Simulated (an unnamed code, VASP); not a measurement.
## C: VASP beside the unnamed code

File INCAR:

```
  ALGO = Normal
  EDIFF = 1E-7
  EDIFFG = -0.04
  ENCUT = 600
  GGA = PE
  IBRION = 2
  ISIF = 3
  ISMEAR = 0
  LASPH = T
  LCHARG = F
  LREAL = F
  LWAVE = F
  NELM = 100
  NSW = 90
  PREC = Accurate
  SIGMA = 0.1
```

The input KPOINTS:

```
k-points
0
Gamma
  6 6 6
```

The input POSCAR:

```
C
1.0
   -2.2469683600      2.2469683600      2.2469683600
    2.2469683600     -2.2469683600      2.2469683600
    2.2469683600      2.2469683600     -2.2469683600
C
8
Direct
    0.5000000000      0.0000000000      0.4513301000
    0.4513301000      0.5000000000      0.0000000000
    0.0000000000      0.9513301000      0.5000000000
    0.9513301000      0.5000000000      0.0000000000
    0.0000000000      0.4513301000      0.5000000000
    0.5000000000      0.0000000000      0.9513301000
    0.5486699000      0.5486699000      0.5486699000
    0.0486699000      0.0486699000      0.0486699000
```

Input for the unnamed code:

```yaml
crystal:
  lattice:
    - [-2.24696836, 2.24696836, 2.24696836]
    - [2.24696836, -2.24696836, 2.24696836]
    - [2.24696836, 2.24696836, -2.24696836]
  atoms:
    - { symbol: C, position: [0.5, 0.0, 0.4513301] }
    - { symbol: C, position: [0.4513301, 0.5, 0.0] }
    - { symbol: C, position: [0.0, 0.9513301, 0.5] }
    - { symbol: C, position: [0.9513301, 0.5, 0.0] }
    - { symbol: C, position: [0.0, 0.4513301, 0.5] }
    - { symbol: C, position: [0.5, 0.0, 0.9513301] }
    - { symbol: C, position: [0.5486699, 0.5486699, 0.5486699] }
    - { symbol: C, position: [0.0486699, 0.0486699, 0.0486699] }
basis:
  ecutwfc: 420
kpoints:
  mp_grid: { grid: [6, 6, 6] }
hamiltonian:
  xc: pbe
scf:
  occupations: { method: gaussian, width: 0.1 }
  lower_state_search: "off"
output:
  forces: true
  stress: true
  eigenvalues: true
relax:
  adjacent_minimum: "off"
  f_tol: 0.04
  max_steps: 70
  cell: { stress_tol: 0.4 }
```

Alike in both runs: task relaxation of cell and atoms; functional PBE; k mesh 6 × 6 × 6; occupations gaussian, width 0.1 eV; no spin polarisation.

|  | VASP | unnamed code |
| --- | --- | --- |
| version | VASP 6.6.1 | unnamed code |
| potentials or method | VASP PAW PBE potentials, release 64 (C), cutoff 600 eV | scalar-relativistic, plane waves, PAW |
| valence electrons in the cell | 32 | 32 |

```tsv
	VASP	unnamed code	unnamed code less VASP
gap on the k mesh at the Fermi level, each at its own relaxed structure (eV)	none	none	-
relaxed volume (Å³/atom)	6.79	5.43	-1.368
relaxed cell length with the largest relative difference (Å)	4.133	3.835	-0.2984
```

A gap of «none» marks a metal or a gap that the smearing closes.

Noted on VASP's run: the volume moved by over 15 %.

Run times:

|  | VASP | unnamed code |
| --- | --- | --- |
| wall time | not given | 45 s |
| run on | 1 core | 1 thread |
| processor | Intel Xeon Platinum 8488C (Sapphire Rapids) | Arm Neoverse N1 |
| launch command | `mpirun -np 1 vasp_std > vasp.out` | `dft run input.yaml --threads 1 --pin off --max-ram 2560MiB --backend cpu --events-out ev --progress --plain --runs-dir out` |

Each run was timed once on a host shared with other jobs, which can slow it. The unnamed code's time covers its whole relaxation, of 13 steps. The unnamed code was a development build.
